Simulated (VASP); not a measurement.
Here is a VASP 6.6.1 calculation.

INCAR

```
  PREC = Accurate
  ENCUT = 500
  EDIFF = 1E-6
  ISMEAR = 0
  SIGMA = 0.05
  LREAL = F
  LASPH = T
  NELM = 120
  ALGO = Normal
  ISIF = 2
  LWAVE = F
  LCHARG = F
  NBANDS = 21
  GGA_COMPAT = F
```

File KPOINTS:

```
Automatic mesh
0
Gamma
  9 9 4
```

Contents of POSCAR:

```
BAs
1.0
    2.3660495526     -2.3660495526      0.0000000000
    2.3660495526      0.0000000000     -2.3660495526
    4.7320991052      4.7320991052      4.7320991052
B As
3 3
Direct
    1.0000000000      0.0000000000      0.0000000000
    0.3333333333      0.3333333333      0.6666666667
    0.6666666667      0.6666666667      0.3333333333
    0.6666666667      0.6666666667      0.0833333333
    1.0000000000      0.0000000000      0.7500000000
    0.3333333333      0.3333333333      0.4166666667
```

Potentials or basis: VASP PAW LDA potentials, release 64 (B, As).

Run with:

```bash
$ cat potpaw_LDA.64/B/POTCAR potpaw_LDA.64/As/POTCAR > POTCAR
$ mpirun -np 1 vasp_std > vasp.out
```

Estimate the pressure.

1.0 GPa.

What does it give for the band gap on the k mesh?

1.21 eV.

A k mesh can miss the band edges. LDA gaps usually lie below the measured ones, often by a third to a half.

Run time: the LDA single point behind this (6 atoms in its input) took 40 s of wall time on one MPI rank of AMD EPYC 7R13 (Zen 3). The host was shared, so the time is rough.
